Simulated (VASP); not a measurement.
# HfB2W3 (P6/mmm) in VASP: further runs

The runs below take HfB2W3 through single point, relaxation of cell and atoms, with PBE.

All numbers are computed with VASP 6.6.1; they aren't measurements. Logs are shortened: lines on timing, memory, paths and dates and some standing lists are left out, and cuts for length are marked.

### Step 1. The cell of the first run

It takes space group P6/mmm (No. 191, hexagonal). Conventional cell: a = 5.496 Å, b = 5.496 Å, c = 3.148 Å, α = 90.00°, β = 90.00°, γ = 120.00°. Within 4.1 Å of Hf (site symmetry 6/mmm) lie 2 Hf at 3.15 Å and 12 W at 3.17 Å and 6 B at 3.17 Å. Within 3.0 Å of B (site symmetry -6m2) lie 6 W at 2.24 Å. W (site symmetry mmm) has 4 B at 2.24 Å and 4 W at 2.75 Å within 3.0 Å.

The cell was generated, and may not be a known phase.

### Step 2. Single point, PBE

INCAR

```
SYSTEM = HfB2W3
PREC = Accurate
ENCUT = 520
EDIFF = 1E-7
ISMEAR = 0
SIGMA = 0.1
LREAL = .FALSE.
LASPH = .TRUE.
NELM = 60
ALGO = Normal
ISIF = 2
LWAVE = .FALSE.
LCHARG = .FALSE.
GGA = PE
NBANDS = 38
```

KPOINTS

```
regular mesh
0
G
  6 6 6
  0 0 0
```

POSCAR

```
HfB2W3
1.0
    5.4960105800      0.0000000000      0.0000000000
   -2.7480052900      4.7596847900      0.0000000000
    0.0000000000      0.0000000000      3.1483659800
Hf B W
1 2 3
Direct
    0.0000000000      0.0000000000      0.0000000000
    0.3333333300      0.6666666700      0.0000000000
    0.6666666700      0.3333333300      0.0000000000
    0.5000000000      0.0000000000      0.5000000000
    0.5000000000      0.5000000000      0.5000000000
    0.0000000000      0.5000000000      0.5000000000
```

Potentials or basis: VASP PAW PBE potentials, release 64 (Hf_pv, B, W_sv).

Launch:

```console
> cat potpaw_PBE.64/Hf_pv/POTCAR potpaw_PBE.64/B/POTCAR potpaw_PBE.64/W_sv/POTCAR > POTCAR
> mpirun -np 1 vasp_std > vasp.out
```

OUTCAR:

```text
SYSTEM = HfB2W3
   PREC = Accurate
   ENCUT = 520
   EDIFF = 1E-7
   ISMEAR = 0
   LREAL = .FALSE.
   LASPH = .TRUE.
   NELM = 60
   ISIF = 2
   GGA = PE

 ion  position               nearest neighbor table
   1  0.000  0.000  0.000-   4 3.17   4 3.17   4 3.17   4 3.17   5 3.17   6 3.17   6 3.17   6 3.17
                             6 3.17   5 3.17   5 3.17   5 3.17
   2  0.333  0.667  0.000-   6 2.24   6 2.24   4 2.24   4 2.24   5 2.24   5 2.24
   3  0.667  0.333  0.000-   6 2.24   6 2.24   4 2.24   4 2.24   5 2.24   5 2.24
   4  0.500  0.000  0.500-   2 2.24   3 2.24   2 2.24   3 2.24   5 2.75   6 2.75   5 2.75   6 2.75
                             1 3.17   1 3.17   1 3.17   1 3.17
   5  0.500  0.500  0.500-   2 2.24   3 2.24   2 2.24   3 2.24   6 2.75   6 2.75   4 2.75   4 2.75
                             1 3.17   1 3.17   1 3.17   1 3.17
   6  0.000  0.500  0.500-   2 2.24   3 2.24   2 2.24   3 2.24   5 2.75   5 2.75   4 2.75   4 2.75
                             1 3.17   1 3.17   1 3.17   1 3.17

  LATTYP: Found a hexagonal cell.
 ALAT       =     5.4960105800
 C/A-ratio  =     0.5728456913

  Lattice vectors:

 A1 = (   5.4960105800,   0.0000000000,   0.0000000000)
 A2 = (  -2.7480052900,   4.7596847900,   0.0000000000)
 A3 = (   0.0000000000,   0.0000000000,   3.1483659800)

Analysis of symmetry for initial positions (statically):
=====================================================================
 Subroutine PRICEL returns:
 Original cell was already a primitive cell.

 Routine SETGRP: Setting up the symmetry group for a
 hexagonal supercell.

 Subroutine GETGRP returns: Found 24 space group operations
 (whereof 24 operations were pure point group operations)
 out of a pool of 24 trial point group operations.

The static configuration has the point symmetry D_6h.

Analysis of symmetry for dynamics (positions and initial velocities):
=====================================================================
 Subroutine PRICEL returns:
 Original cell was already a primitive cell.

 Routine SETGRP: Setting up the symmetry group for a
 hexagonal supercell.

 Subroutine GETGRP returns: Found 24 space group operations
 (whereof 24 operations were pure point group operations)
 out of a pool of 24 trial point group operations.

The dynamic configuration has the point symmetry D_6h.

 Subroutine INISYM returns: Found 24 space group operations
 (whereof 24 operations are pure point group operations),
 and found     1 'primitive' translations

----------------------------------------------------------------------------------------

                                     Primitive cell

  volume of cell :      82.3590

  direct lattice vectors                    reciprocal lattice vectors
     5.496010580  0.000000000  0.000000000     0.181950159  0.105048973  0.000000000
    -2.748005290  4.759684790  0.000000000     0.000000000  0.210097946  0.000000000
     0.000000000  0.000000000  3.148365980     0.000000000  0.000000000  0.317625081

  length of vectors
     5.496010580  5.496010587  3.148365980     0.210097947  0.210097946  0.317625081

  position of ions in fractional coordinates (direct lattice)
     0.000000000  0.000000000  0.000000000
     0.333333330  0.666666670  0.000000000
     0.666666670  0.333333330  0.000000000
     0.500000000  0.000000000  0.500000000
     0.500000000  0.500000000  0.500000000
     1.000000000  0.500000000  0.500000000

  ion indices of the primitive-cell ions
   primitive index   ion index
                 1           1
                 2           2
                 3           3
                 4           4
                 5           5
                 6           6

----------------------------------------------------------------------------------------

 KPOINTS: regular mesh

Automatic generation of k-mesh.
 Grid dimensions read from file:
 generate k-points for:    6    6    6

 Generating k-lattice:

  Cartesian coordinates                     Fractional coordinates (reciprocal lattice)
     0.030325027  0.017508162  0.000000000     0.166666667 -0.000000000  0.000000000
     0.000000000  0.035016324  0.000000000     0.000000000  0.166666667  0.000000000
     0.000000000  0.000000000  0.052937514     0.000000000  0.000000000  0.166666667

  Length of vectors
     0.035016324  0.035016324  0.052937514

  Shift w.r.t. Gamma in fractional coordinates (k-lattice)
     0.000000000  0.000000000  0.000000000

 Subroutine IBZKPT returns following result:
 ===========================================

 Found     28 irreducible k-points:

 Following reciprocal coordinates:
            Coordinates               Weight
  0.000000  0.000000  0.000000      1.000000
  0.166667 -0.000000  0.000000      6.000000
  0.333333 -0.000000  0.000000      6.000000
  0.500000 -0.000000  0.000000      3.000000
  0.166667  0.166667  0.000000      6.000000
  0.333333  0.166667  0.000000     12.000000
[... 16 lines left out ...]
  0.166667 -0.000000  0.500000      6.000000
  0.333333 -0.000000  0.500000      6.000000
 [... further k-points ...]
   k-points           NKPTS =     28   k-points in BZ     NKDIM =     28   number of bands    NBANDS=     38
   number of dos      NEDOS =    301   number of ions     NIONS =      6
   total plane-waves  NPLWV =  42336
   dimension x,y,z NGX =    42 NGY =   42 NGZ =   24
   dimension x,y,z NGXF=    84 NGYF=   84 NGZF=   48
   ions per type =               1   2   3
   NGX,Y,Z   is equivalent  to a cutoff of  12.70, 12.70, 12.67 a.u.
   NGXF,Y,Z  is equivalent  to a cutoff of  25.41, 25.41, 25.35 a.u.
 SYSTEM =  HfB2W3
   PREC   = accura    normal or accurate (medium, high low for compatibility)
   ISTART =      0    job   : 0-new  1-cont  2-samecut
   ICHARG =      2    charge: 1-file 2-atom 10-const
   ISPIN  =      1    spin polarized calculation?
   LNONCOLLINEAR =      F non collinear calculations
   LSORBIT =      F    spin-orbit coupling
   LASPH  =      T    aspherical Exc in radial PAW
   ENCUT  =  520.0 eV  38.22 Ry    6.18 a.u.  10.22 10.22  5.85*2*pi/ulx,y,z
   NELM   =     60;   NELMIN=  2; NELMDL= -5     # of ELM steps
   EDIFF  = 0.1E-06   stopping-criterion for ELM
   LREAL  =      F    real-space projection
   EDIFFG = 0.1E-05   stopping-criterion for IOM
   NSW    =      0    number of steps for IOM
   IBRION =     -1    ionic relax: 0-MD 1-quasi-New 2-CG
   NFREE  =      0    steps in history (QN), initial steepest desc. (CG)
   ISIF   =      2    stress and relaxation
   ISYM   =      2    0-nonsym 1-usesym 2-fastsym
   POTIM  = 0.5000    time-step for ionic-motion
   TEBEG  =    0.0;   TEEND  =   0.0 temperature during run
   PSTRESS=    0.0 pullay stress
   NELECT =      58.0000    total number of electrons
   NUPDOWN=      -1.0000    fix difference up-down
   EMIN   =  10.00;   EMAX   =-10.00  energy-range for DOS
   EFERMI =   0.00;   METHOD = LEGACY
   ISMEAR =     0;   SIGMA  =   0.10  broadening in eV -4-tet -1-fermi 0-gaus
   EFERMI_NEDOS =   21; number of points for ismear=-14 and -15
   IALGO  =     38    algorithm
   IMIX   =      4    mixing-type and parameters
     AMIX     =   0.40;   BMIX     =  1.00
     AMIX_MAG =   1.60;   BMIX_MAG =  1.00
  volume/ion in A,a.u.               =      13.73        92.63
  Fermi-wavevector in a.u.,A,eV,Ry     =   1.456511  2.752407 28.863739  2.121425
  Thomas-Fermi vector in A             =   2.573421
   LORBIT       =      0    0 simple, 1 ext, 2 COOP (PROOUT), +10 PAW based schemes
   GGA     = PE    functional components
   LHFCALC =     F    Hartree Fock is set to
   AEXX    =    0.0000 exact exchange contribution
   IVDW    =     0    specifies the selected vdW correction
   LEPSILON=     F    determine dielectric tensor
   LRPA    =     F    only Hartree local field effects (RPA)
 non-spin polarized calculation
 Gauss-broadening in eV      SIGMA  =   0.10
  energy-cutoff  :      520.00
  volume of cell :       82.36
 maximum number of plane-waves:      2268
 NGX is ok and might be reduce to    42

 number of electron      57.9999994 magnetization

 Free energy of the ion-electron system (eV)
  ---------------------------------------------------
  ext. energy  EPLUGINS =         0.00000000
  ---------------------------------------------------
  free energy    TOTEN  =       -62.34047511 eV

  energy without entropy =      -62.31172257  energy(sigma->0) =      -62.32609884

 E-fermi :   8.9838     XC(G=0): -12.8256

 val. band max:        8.9822202991   @ k =   0.3333   0.3333   0.5000
 cond. band min:       9.0007234724   @ k =   0.1667  -0.0000   0.1667
 fundamental gap:      0.0185031733
 Fermi energy:         8.9837813254

 k-point     1 :       0.0000    0.0000    0.0000
  band No.  band energies     occupation
      1     -64.8533      2.00000
      2     -64.7653      2.00000
      3     -64.7653      2.00000
      4     -29.8334      2.00000
      5     -29.3177      2.00000
      6     -29.3177      2.00000
[... 30 lines left out ...]
     37      13.9637      0.00000
     38      14.1014      0.00000

 k-point     2 :       0.1667   -0.0000    0.0000
  band No.  band energies     occupation
      1     -64.8481      2.00000
      2     -64.7705      2.00000
      3     -64.7652      2.00000
      4     -29.7755      2.00000
      5     -29.3086      2.00000
      6     -29.2771      2.00000
[... 30 lines left out ...]
     37      13.3056      0.00000
     38      13.9603      0.00000

 k-point     3 :       0.3333   -0.0000    0.0000
  band No.  band energies     occupation
      1     -64.8348      2.00000
      2     -64.7839      2.00000
      3     -64.7652      2.00000
      4     -29.6393      2.00000
      5     -29.2649      2.00000
      6     -29.1655      2.00000
[... 30 lines left out ...]
     37      12.6238      0.00000
     38      13.0456      0.00000

 k-point     4 :       0.5000   -0.0000    0.0000
  band No.  band energies     occupation
      1     -64.8241      2.00000
      2     -64.7947      2.00000
      3     -64.7652      2.00000
      4     -29.5595      2.00000
      5     -29.1431      2.00000
      6     -29.0917      2.00000
[... 30 lines left out ...]
     37      12.2742      0.00000
     38      12.6002      0.00000
[... 703 lines left out ...]
      4     -29.7968      2.00000
      5     -29.3832      2.00000
      6     -29.2806      2.00000
[... 30 lines left out ...]
     37      12.9271      0.00000
     38      13.0413      0.00000

 k-point    23 :       0.1667   -0.0000    0.5000
  band No.  band energies     occupation
      1     -64.8380      2.00000
      2     -64.7606      2.00000
      3     -64.7554      2.00000
      4     -29.7393      2.00000
      5     -29.3729      2.00000
      6     -29.2735      2.00000
[... 30 lines left out ...]
     37      12.9347      0.00000
     38      12.9871      0.00000

 k-point    24 :       0.3333   -0.0000    0.5000
  band No.  band energies     occupation
      1     -64.8247      2.00000
      2     -64.7740      2.00000
      3     -64.7553      2.00000
      4     -29.6038      2.00000
      5     -29.3464      2.00000
      6     -29.2394      2.00000
[... 30 lines left out ...]
     37      12.5476      0.00000
     38      13.4986      0.00000

 [... further k-points ...]

------------------------ aborting loop because EDIFF is reached ----------------------------------------

  FORCE on cell =-STRESS in cart. coord.  units (eV):
  Direction    XX          YY          ZZ          XY          YZ          ZX
  --------------------------------------------------------------------------------------
  -------------------------------------------------------------------------------------
  Total        3.4385785      3.4385785      7.1198715      0.0000000     -0.0000000      0.0000000
  in kB       66.8926750     66.8926753    138.5070161      0.0000000     -0.0000000      0.0000000
  external PRESSURE =      90.7641221 kB  Pullay stress =       0.0000000 kB

 VOLUME and BASIS-vectors are now :
 -----------------------------------------------------------------------------
  energy-cutoff  :      520.00
  volume of cell :       82.36
      direct lattice vectors                 reciprocal lattice vectors
     5.496010580  0.000000000  0.000000000     0.181950159  0.105048973  0.000000000
    -2.748005290  4.759684790  0.000000000     0.000000000  0.210097946  0.000000000
     0.000000000  0.000000000  3.148365980     0.000000000  0.000000000  0.317625081

 POSITION                                       TOTAL-FORCE (eV/Angst)
 -----------------------------------------------------------------------------------
      0.00000      0.00000      0.00000        -0.000000      0.000000      0.000000
     -0.00000      3.17312      0.00000         0.000000     -0.000000      0.000000
      2.74801      1.58656      0.00000        -0.000000      0.000000     -0.000000
      2.74801      0.00000      1.57418        -0.000000      0.000000      0.000000
      1.37400      2.37984      1.57418        -0.000000      0.000000      0.000000
     -1.37400      2.37984      1.57418        -0.000000      0.000000      0.000000
 -----------------------------------------------------------------------------------
    total drift:                                0.000000     -0.000000      0.000000

  FREE ENERGIE OF THE ION-ELECTRON SYSTEM (eV)
  ---------------------------------------------------
  free  energy   TOTEN  =       -62.3404751103 eV

  energy  without entropy=      -62.3117225716  energy(sigma->0) =      -62.32609884
```

It took 2 min on 1 thread of Oxide Virtual Turin-like, shared host; peak memory 0.21 GiB.

What came out:

* Free energy: -62.3405 eV
* Pressure: 9.1 GPa
* Band gap on the k mesh: zero (bands 29 and 30 overlap by 1.08 eV)

Levels at points of the mesh, in eV from the Fermi level:
```
           k point  band 25  band 26  band 27  band 28  band 29  band 30  band 31  band 32  band 33  band 34
(0.00, 0.00, 0.00)    -1.32    -1.32    -0.94    -0.94     0.45     0.45     0.86     1.16     2.48     2.48
(0.50, 0.00, 0.00)    -2.56    -2.00    -1.52    -1.22     0.14     0.18     0.44     0.96     1.54     2.45
(0.00, 0.00, 0.50)    -2.07    -1.20    -0.88    -0.88     0.05     0.05     0.91     1.95     1.95     2.06
(0.50, 0.00, 0.50)    -2.31    -1.62    -1.56    -0.52    -0.28     0.19     1.58     1.71     2.63     3.25
```

Caveat: the stress differs along the axes, from 7 to 14 GPa; spin-orbit coupling is left out, which moves the levels of the heavy elements.

(Continued in part 2 of 2.)

The gap in the log of VASP goes by the Fermi energy; the results here count the filled bands.